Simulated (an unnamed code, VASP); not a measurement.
# One calculation of VH2, two programs

```
CELL_PARAMETERS angstrom
0.00000 2.08437 2.08437
2.08437 0.00000 2.08437
2.08437 2.08437 0.00000
ATOMIC_POSITIONS crystal
V 0.00000 0.00000 0.00000
H 0.25000 0.25000 0.25000
H 0.75000 0.75000 0.75000
```

Alike in both runs: functional PBEsol; k mesh 18 × 18 × 18; occupations fermi-dirac, width 0.15 eV; no spin polarisation.

The unnamed code relaxed the structure, and its values are those at the end. VASP's run is a single point on that final structure, the one shown.

|  | VASP | unnamed code |
| --- | --- | --- |
| version | VASP 6.6.1 | unnamed code |
| potentials or method | VASP PAW PBE potentials, release 64 (V_sv, H) | scalar-relativistic, plane waves, PAW |
| plane-wave cutoff (eV) | 520 | 420 |
| valence electrons in the cell | 15 | 15 |

VASP gave:

- gap on the k mesh at the Fermi level (eV): none
- pressure (GPa): 0.1

Estimate the unnamed code's values.

gap on the k mesh at the Fermi level (eV): none; pressure (GPa): 0.0.

VASP's potentials were made for PBE, not for PBEsol. A gap of «none» marks a metal or a gap that the smearing closes. With one functional, cell and mesh, what is left measures potentials, basis and numerics.

Time and hardware:

- unnamed code: 17 s of wall time on 1 thread of an Arm Neoverse V1, started by `dft run input.yaml --threads 1 --pin off --max-ram 3072MiB --backend cpu --events-out ev --progress --plain --runs-dir out`.

Each time is that of a single run on a host shared with other jobs, which can slow it. The unnamed code's time covers its whole relaxation, of 5 steps. The unnamed code was a development build.
